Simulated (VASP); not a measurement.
# CaS in VASP: notebook

Runs on CaS. Level: PBEsol. Tasks: single point.

Program: VASP 6.6.1. These are calculated values, not measurements. Logs are shortened: lines on timing, memory, paths and dates and some standing lists are left out, and cuts for length are marked.

## (1) The cell of the first run

It takes space group R-3m (No. 166, trigonal). Conventional cell: a = 3.974 Å, b = 3.974 Å, c = 9.808 Å, α = 90.00°, β = 90.00°, γ = 120.00°. Ca (site symmetry -3m) has 6 S at 2.82 Å within 3.7 Å. S (site symmetry -3m) has 6 Ca at 2.82 Å within 3.7 Å.

## (2) Single point, PBEsol (equal xy, yz and zx engineering shears of +0.5 %)

The input, INCAR:

```
PREC = Accurate
ENCUT = 500
EDIFF = 1E-6
ISMEAR = 0
SIGMA = 0.01
LREAL = False
LASPH = True
NELM = 120
ALGO = Normal
ISIF = 2
LWAVE = False
LCHARG = False
GGA = PS
NBANDS = 15
GGA_COMPAT = False
```

The input, KPOINTS:

```
regular mesh
0
Gamma
  8 8 8
```

The input, POSCAR:

```
CaS
1.0
    0.0140858529      2.8242135049      2.8242135049
    2.8242135049      0.0140858529      2.8242135049
    2.8242135049      2.8242135049      0.0140858529
Ca S
1 1
Direct
    0.0000000000      0.0000000000      0.0000000000
    0.5000000000      0.5000000000      0.5000000000
```

Potentials or basis: VASP PAW PBE potentials, release 64 (Ca_sv, S).

Started as:

```sh
cat potpaw_PBE.64/Ca_sv/POTCAR potpaw_PBE.64/S/POTCAR > POTCAR
mpirun -np 1 vasp_std > vasp.out
```

OUTCAR:

```text
PREC = Accurate
   ENCUT = 500
   EDIFF = 1E-6
   ISMEAR = 0
   LREAL = False
   LASPH = True
   NELM = 120
   ISIF = 2
   GGA = PS

 ion  position               nearest neighbor table
   1  0.000  0.000  0.000-   2 2.82   2 2.82   2 2.82   2 2.82   2 2.82   2 2.82
   2  0.500  0.500  0.500-   1 2.82   1 2.82   1 2.82   1 2.82   1 2.82   1 2.82

  LATTYP: Found a trigonal (rhomboedric) cell.
 ALAT       =     3.9940658800
 COS(alpha) =     0.5049812504

  Lattice vectors:

 A1 = (   0.0140858529,   2.8242135049,   2.8242135049)
 A2 = (   2.8242135049,   0.0140858529,   2.8242135049)
 A3 = (   2.8242135049,   2.8242135049,   0.0140858529)

Analysis of symmetry for initial positions (statically):
=====================================================================
 Subroutine PRICEL returns:
 Original cell was already a primitive cell.

 Routine SETGRP: Setting up the symmetry group for a
 trigonal (rhombohedral) supercell.

 Subroutine GETGRP returns: Found 12 space group operations
 (whereof 12 operations were pure point group operations)
 out of a pool of 12 trial point group operations.

The static configuration has the point symmetry D_3d.

Analysis of symmetry for dynamics (positions and initial velocities):
=====================================================================
 Subroutine PRICEL returns:
 Original cell was already a primitive cell.

 Routine SETGRP: Setting up the symmetry group for a
 trigonal (rhombohedral) supercell.

 Subroutine GETGRP returns: Found 12 space group operations
 (whereof 12 operations were pure point group operations)
 out of a pool of 12 trial point group operations.

The dynamic configuration has the point symmetry D_3d.

 Subroutine INISYM returns: Found 12 space group operations
 (whereof 12 operations are pure point group operations),
 and found     1 'primitive' translations

----------------------------------------------------------------------------------------

                                     Primitive cell

  volume of cell :      44.7158

  direct lattice vectors                    reciprocal lattice vectors
     0.014085853  2.824213505  2.824213505    -0.178370467  0.177485254  0.177485254
     2.824213505  0.014085853  2.824213505     0.177485254 -0.178370467  0.177485254
     2.824213505  2.824213505  0.014085853     0.177485254  0.177485254 -0.178370467

  length of vectors
     3.994065880  3.994065880  3.994065880     0.307925403  0.307925403  0.307925403

  position of ions in fractional coordinates (direct lattice)
     0.000000000  0.000000000  0.000000000
     0.500000000  0.500000000  0.500000000

  ion indices of the primitive-cell ions
   primitive index   ion index
                 1           1
                 2           2

----------------------------------------------------------------------------------------

 KPOINTS: regular mesh

Automatic generation of k-mesh.
 Grid dimensions read from file:
 generate k-points for:    8    8    8

 Generating k-lattice:

  Cartesian coordinates                     Fractional coordinates (reciprocal lattice)
    -0.022296308  0.022185657  0.022185657     0.125000000  0.000000000  0.000000000
     0.022185657 -0.022296308  0.022185657     0.000000000  0.125000000  0.000000000
     0.022185657  0.022185657 -0.022296308     0.000000000  0.000000000  0.125000000

  Length of vectors
     0.038490675  0.038490675  0.038490675

  Shift w.r.t. Gamma in fractional coordinates (k-lattice)
     0.000000000  0.000000000  0.000000000

 Subroutine IBZKPT returns following result:
 ===========================================

 Found     65 irreducible k-points:

 Following reciprocal coordinates:
            Coordinates               Weight
  0.000000  0.000000  0.000000      1.000000
  0.125000  0.000000  0.000000      6.000000
  0.250000  0.000000  0.000000      6.000000
  0.375000  0.000000 -0.000000      6.000000
  0.500000  0.000000  0.000000      3.000000
  0.125000  0.125000  0.000000      6.000000
[... 16 lines left out ...]
  0.250000  0.125000  0.125000      6.000000
  0.375000  0.125000  0.125000      6.000000
 [... further k-points ...]
   k-points           NKPTS =     65   k-points in BZ     NKDIM =     65   number of bands    NBANDS=     15
   number of dos      NEDOS =    301   number of ions     NIONS =      2
   total plane-waves  NPLWV =  27000
   dimension x,y,z NGX =    30 NGY =   30 NGZ =   30
   dimension x,y,z NGXF=    60 NGYF=   60 NGZF=   60
   ions per type =               1   1
   NGX,Y,Z   is equivalent  to a cutoff of  12.49, 12.49, 12.49 a.u.
   NGXF,Y,Z  is equivalent  to a cutoff of  24.97, 24.97, 24.97 a.u.
 SYSTEM =  unknown system
   PREC   = accura    normal or accurate (medium, high low for compatibility)
   ISTART =      0    job   : 0-new  1-cont  2-samecut
   ICHARG =      2    charge: 1-file 2-atom 10-const
   ISPIN  =      1    spin polarized calculation?
   LNONCOLLINEAR =      F non collinear calculations
   LSORBIT =      F    spin-orbit coupling
   LASPH  =      T    aspherical Exc in radial PAW
   ENCUT  =  500.0 eV  36.75 Ry    6.06 a.u.   7.28  7.28  7.28*2*pi/ulx,y,z
   NELM   =    120;   NELMIN=  2; NELMDL= -5     # of ELM steps
   EDIFF  = 0.1E-05   stopping-criterion for ELM
   LREAL  =      F    real-space projection
   EDIFFG = 0.1E-04   stopping-criterion for IOM
   NSW    =      0    number of steps for IOM
   IBRION =     -1    ionic relax: 0-MD 1-quasi-New 2-CG
   NFREE  =      0    steps in history (QN), initial steepest desc. (CG)
   ISIF   =      2    stress and relaxation
   ISYM   =      2    0-nonsym 1-usesym 2-fastsym
   POTIM  = 0.5000    time-step for ionic-motion
   TEBEG  =    0.0;   TEEND  =   0.0 temperature during run
   PSTRESS=    0.0 pullay stress
   NELECT =      16.0000    total number of electrons
   NUPDOWN=      -1.0000    fix difference up-down
   EMIN   =  10.00;   EMAX   =-10.00  energy-range for DOS
   EFERMI =   0.00;   METHOD = LEGACY
   ISMEAR =     0;   SIGMA  =   0.01  broadening in eV -4-tet -1-fermi 0-gaus
   EFERMI_NEDOS =   21; number of points for ismear=-14 and -15
   IALGO  =     38    algorithm
   IMIX   =      4    mixing-type and parameters
     AMIX     =   0.40;   BMIX     =  1.00
     AMIX_MAG =   1.60;   BMIX_MAG =  1.00
  volume/ion in A,a.u.               =      22.36       150.88
  Fermi-wavevector in a.u.,A,eV,Ry     =   1.162236  2.196308 18.378654  1.350793
  Thomas-Fermi vector in A             =   2.298799
   LORBIT       =      0    0 simple, 1 ext, 2 COOP (PROOUT), +10 PAW based schemes
   GGA     = PS    functional components
   LHFCALC =     F    Hartree Fock is set to
   AEXX    =    0.0000 exact exchange contribution
   IVDW    =     0    specifies the selected vdW correction
   LEPSILON=     F    determine dielectric tensor
   LRPA    =     F    only Hartree local field effects (RPA)
 non-spin polarized calculation
 Gauss-broadening in eV      SIGMA  =   0.01
  energy-cutoff  :      500.00
  volume of cell :       44.72
 maximum number of plane-waves:      1158
 NGX is ok and might be reduce to    30
   NGX = 15   NGY = 15   NGZ = 15

 number of electron      16.0000000 magnetization

 Free energy of the ion-electron system (eV)
  ---------------------------------------------------
  ext. energy  EPLUGINS =         0.00000000
  ---------------------------------------------------
  free energy    TOTEN  =       -10.91565085 eV

  energy without entropy =      -10.91565085  energy(sigma->0) =      -10.91565085

 E-fermi :   3.0108     XC(G=0):  -9.6465

 val. band max:        2.8949246345   @ k =   0.0000   0.0000   0.0000
 cond. band min:       5.0356546364   @ k =   0.5000   0.5000   0.0000
 fundamental gap:      2.1407300019
 Fermi energy:         3.0108485931

 k-point     1 :       0.0000    0.0000    0.0000
  band No.  band energies     occupation
      1     -36.0053      2.00000
      2     -17.0720      2.00000
      3     -17.0720      2.00000
      4     -17.0709      2.00000
      5      -8.5577      2.00000
      6       2.8554      2.00000
      7       2.8949      2.00000
      8       2.8949      2.00000
      9       6.9060      0.00000
     10       6.9779      0.00000
     11       6.9779      0.00000
     12       7.0617      0.00000
     13       7.6155      0.00000
     14       7.6155      0.00000
     15      13.5914      0.00000

 k-point     2 :       0.1250    0.0000    0.0000
  band No.  band energies     occupation
      1     -36.0033      2.00000
      2     -17.1026      2.00000
      3     -17.0743      2.00000
      4     -17.0732      2.00000
      5      -8.4378      2.00000
      6       2.1864      2.00000
      7       2.6121      2.00000
      8       2.6472      2.00000
      9       6.9567      0.00000
     10       7.1702      0.00000
     11       7.2193      0.00000
     12       7.8561      0.00000
     13       8.0523      0.00000
     14       8.0563      0.00000
     15      13.8482      0.00000

 k-point     3 :       0.2500    0.0000    0.0000
  band No.  band energies     occupation
      1     -35.9982      2.00000
      2     -17.1751      2.00000
      3     -17.0801      2.00000
      4     -17.0786      2.00000
      5      -8.1327      2.00000
      6       0.9553      2.00000
      7       2.1313      2.00000
      8       2.1670      2.00000
      9       7.0743      0.00000
     10       7.7873      0.00000
     11       7.8348      0.00000
     12       9.1305      0.00000
     13       9.1404      0.00000
     14       9.2386      0.00000
     15      13.3713      0.00000
[... 343 lines left out ...]
 k-point    23 :       0.2500    0.1250    0.1250
  band No.  band energies     occupation
      1     -36.0003      2.00000
      2     -17.1364      2.00000
      3     -17.0893      2.00000
      4     -17.0738      2.00000
      5      -8.2669      2.00000
      6       1.4336      2.00000
      7       2.2979      2.00000
      8       2.3973      2.00000
      9       7.1079      0.00000
     10       7.3632      0.00000
     11       7.7179      0.00000
     12       7.8874      0.00000
     13       9.0211      0.00000
     14       9.0809      0.00000
     15      13.8424      0.00000

 k-point    24 :       0.3750    0.1250    0.1250
  band No.  band energies     occupation
      1     -35.9953      2.00000
      2     -17.1979      2.00000
      3     -17.1021      2.00000
      4     -17.0797      2.00000
      5      -7.9738      2.00000
      6       0.5415      2.00000
      7       1.9016      2.00000
      8       1.9067      2.00000
      9       7.3192      0.00000
     10       7.9248      0.00000
     11       8.5884      0.00000
     12       8.7054      0.00000
     13       9.8214      0.00000
     14      10.3104      0.00000
     15      13.2412      0.00000

 [... further k-points ...]

------------------------ aborting loop because EDIFF is reached ----------------------------------------

  FORCE on cell =-STRESS in cart. coord.  units (eV):
  Direction    XX          YY          ZZ          XY          YZ          ZX
  --------------------------------------------------------------------------------------
  -------------------------------------------------------------------------------------
  Total        0.0421428      0.0421428      0.0421428     -0.0475189     -0.0475189     -0.0475189
  in kB        1.5099869      1.5099869      1.5099869     -1.7026123     -1.7026123     -1.7026123
  external PRESSURE =       1.5099869 kB  Pullay stress =       0.0000000 kB

 VOLUME and BASIS-vectors are now :
 -----------------------------------------------------------------------------
  energy-cutoff  :      500.00
  volume of cell :       44.72
      direct lattice vectors                 reciprocal lattice vectors
     0.014085853  2.824213505  2.824213505    -0.178370467  0.177485254  0.177485254
     2.824213505  0.014085853  2.824213505     0.177485254 -0.178370467  0.177485254
     2.824213505  2.824213505  0.014085853     0.177485254  0.177485254 -0.178370467

 POSITION                                       TOTAL-FORCE (eV/Angst)
 -----------------------------------------------------------------------------------
      0.00000      0.00000      0.00000         0.000000     -0.000000      0.000000
      2.83126      2.83126      2.83126        -0.000000      0.000000     -0.000000
 -----------------------------------------------------------------------------------
    total drift:                               -0.000000      0.000000      0.000000

  FREE ENERGIE OF THE ION-ELECTRON SYSTEM (eV)
  ---------------------------------------------------
  free  energy   TOTEN  =       -10.9156508474 eV

  energy  without entropy=      -10.9156508474  energy(sigma->0) =      -10.91565085
```

Wall time 27 s (1 thread of AMD EPYC 7R13 (Zen 3), shared host); peak memory 0.16 GiB.

Results:

```
Free energy            : -10.9157 eV
Pressure               : 0.2 GPa
Band gap on the k mesh : 2.14 eV (least direct gap 2.98 eV)
```

Stress tensor (GPa, compression positive):
```
 0.15 -0.17 -0.17
-0.17  0.15 -0.17
-0.17 -0.17  0.15
```

Levels at points of the mesh, in eV from the valence-band top:
| k point | band 4 | band 5 | band 6 | band 7 | band 8 | band 9 | band 10 | band 11 | band 12 | band 13 |
| --- | --- | --- | --- | --- | --- | --- | --- | --- | --- | --- |
| (0.00, 0.00, 0.00) | -19.97 | -11.45 | -0.04 | 0.00 | 0.00 | 4.01 | 4.08 | 4.08 | 4.17 | 4.72 |
| (0.50, 0.00, 0.00) | -19.98 | -10.54 | -3.29 | -1.29 | -1.25 | 5.10 | 6.10 | 6.25 | 6.28 | 8.35 |
| (0.50, 0.50, 0.00) | -20.02 | -10.78 | -2.40 | -0.88 | -0.84 | 2.14 | 5.63 | 6.03 | 6.89 | 6.89 |
| (0.50, 0.50, 0.50) | -19.98 | -10.56 | -3.30 | -1.23 | -1.23 | 5.13 | 6.10 | 6.23 | 6.23 | 8.34 |

Caveat: the cell differs from its parent crystal (equal xy, yz and zx engineering shears of +0.5 %); the PAW data sets were made with another functional, which shifts forces and pressure a little. A k mesh can miss the band edges.

## (3) Single point, PBEsol (atom 1 moved by [0.01, 0.01, 0.01] A)

The input, INCAR:

```
PREC     = Accurate       # precision mode
ENCUT    = 500            # plane-wave cutoff, eV
EDIFF    = 1E-6           # SCF threshold, eV
ISMEAR   = 0              # smearing method
SIGMA    = 0.01           # smearing width, eV
LREAL    = F              # projectors in reciprocal space
LASPH    = T              # aspherical terms in the spheres
NELM     = 120            # most SCF steps
ALGO     = Normal         # electronic algorithm
ISIF     = 2              # what is computed and relaxed
LWAVE    = F              # write WAVECAR
LCHARG   = F              # write CHGCAR
GGA      = PS             # functional
NBANDS   = 15             # bands
GGA_COMPAT= F
```

KPOINTS is that of step 2.

The input, POSCAR:

```
CaS
1.0
    0.0000000000      2.8171705784      2.8171705784
    2.8171705784      0.0000000000      2.8171705784
    2.8171705784      2.8171705784      0.0000000000
Ca S
1 1
Direct
    0.0017748304      0.0017748304      0.0017748304
    0.5000000000      0.5000000000      0.5000000000
```

Potentials or basis: VASP PAW PBE potentials, release 64 (Ca_sv, S).

Started as:

```sh
cat potpaw_PBE.64/Ca_sv/POTCAR potpaw_PBE.64/S/POTCAR > POTCAR
mpirun -np 1 vasp_std > vasp.out
```

Run time: 27 s. Hardware: 1 thread of AMD EPYC 7R13 (Zen 3), shared host; peak memory 0.16 GiB.

It converged, with:

| Property | Result |
| --- | --- |
| Free energy | -10.9155 eV |
| Pressure | 0.2 GPa |
| Largest force | 0.061 eV/Å |
| Band gap on the k mesh | 2.16 eV (least direct gap 3.00 eV) |

Forces in eV/Å, atoms in the order of the input:
```
Ca  -0.035 -0.035 -0.035
S    0.035  0.035  0.035
```

Levels at points of the mesh, in eV from the valence-band top:
```tsv
k point	band 6	band 7	band 8	band 9	band 10	band 11
(0.00, 0.00, 0.00)	0.00	0.00	0.00	4.08	4.08	4.08
(0.50, 0.00, 0.00)	-3.27	-1.25	-1.25	5.12	6.12	6.26
(0.50, 0.50, 0.50)	-3.27	-1.25	-1.25	5.12	6.12	6.26
(0.50, 0.50, 0.00)	-2.39	-0.84	-0.84	2.16	5.64	6.05
```

Caveat: the cell differs from its parent crystal (atom 1 moved by [0.01, 0.01, 0.01] A); the PAW data sets were made with another functional, which shifts forces and pressure a little. A k mesh can miss the band edges.

## (4) Single point, PBEsol (atom 1 moved by [-0.01, -0.01, -0.01] A)

The input, INCAR:

```
PREC = Accurate
ENCUT = 500
EDIFF = 1E-6
ISMEAR = 0
SIGMA = 0.01
LREAL = False
LASPH = True
NELM = 120
ALGO = Normal
ISIF = 2
LWAVE = False
LCHARG = False
GGA = PS
NBANDS = 15
GGA_COMPAT = False
```

KPOINTS is that of step 3.

POSCAR, as its differences from that of step 3:

```diff
@@ -8,3 +8,3 @@
 Direct
-    0.0017748304      0.0017748304      0.0017748304
+   -0.0017748304     -0.0017748304     -0.0017748304
     0.5000000000      0.5000000000      0.5000000000
```

Started as:

```sh
cat potpaw_PBE.64/Ca_sv/POTCAR potpaw_PBE.64/S/POTCAR > POTCAR
mpirun -np 1 vasp_std > vasp.out
```

Run time: 27 s. Hardware: 1 thread of AMD EPYC 7R13 (Zen 3), shared host; peak memory 0.16 GiB.

It converged, with:

| Item | Value |
| --- | --- |
| Free energy | -10.9155 eV |
| Pressure | 0.2 GPa |
| Largest force | 0.061 eV/Å |
| Band gap on the k mesh | 2.16 eV (least direct gap 3.00 eV) |

Forces on the atoms (eV/Å):
```
Ca   0.035  0.035  0.035
S   -0.035 -0.035 -0.035
```

Levels at points of the mesh, in eV from the valence-band top:
| k point | band 5 | band 6 | band 7 | band 8 | band 9 | band 10 | band 11 | band 12 |
| --- | --- | --- | --- | --- | --- | --- | --- | --- |
| (0.00, 0.00, 0.00) | -11.44 | 0.00 | 0.00 | 0.00 | 4.08 | 4.08 | 4.08 | 4.17 |
| (0.50, 0.00, 0.00) | -10.53 | -3.27 | -1.25 | -1.25 | 5.12 | 6.12 | 6.26 | 6.26 |
| (0.50, 0.50, 0.50) | -10.53 | -3.27 | -1.25 | -1.25 | 5.12 | 6.12 | 6.26 | 6.26 |
| (0.50, 0.50, 0.00) | -10.76 | -2.39 | -0.84 | -0.84 | 2.16 | 5.64 | 6.05 | 6.90 |

Caveat: the cell differs from its parent crystal (atom 1 moved by [-0.01, -0.01, -0.01] A); the PAW data sets were made with another functional, which shifts forces and pressure a little.

## (5) Summary

```csv
cell,gap on the mesh (eV),pressure (GPa),largest force (eV/Å)
"a = 3.994 Å, angles 59.7°, 2 atoms, atomic positions A",2.14,0.2,-
"a = 3.984 Å, angles 60.0°, 2 atoms, atomic positions B",2.16,0.2,0.06
"a = 3.984 Å, angles 60.0°, 2 atoms, atomic positions A",2.16,0.2,0.06
```

Alike in all rows: task single point; level PBEsol; potentials or basis VASP PAW PBE potentials, release 64 (Ca_sv, S); no spin polarisation; k mesh 8 × 8 × 8; cutoff (eV) 500; smearing gaussian 0.01 eV.

Caveats: the PAW data sets were made with another functional, which shifts forces and pressure a little.

Total energies depend on the potentials used, so only differences within one code and one set of settings carry meaning.
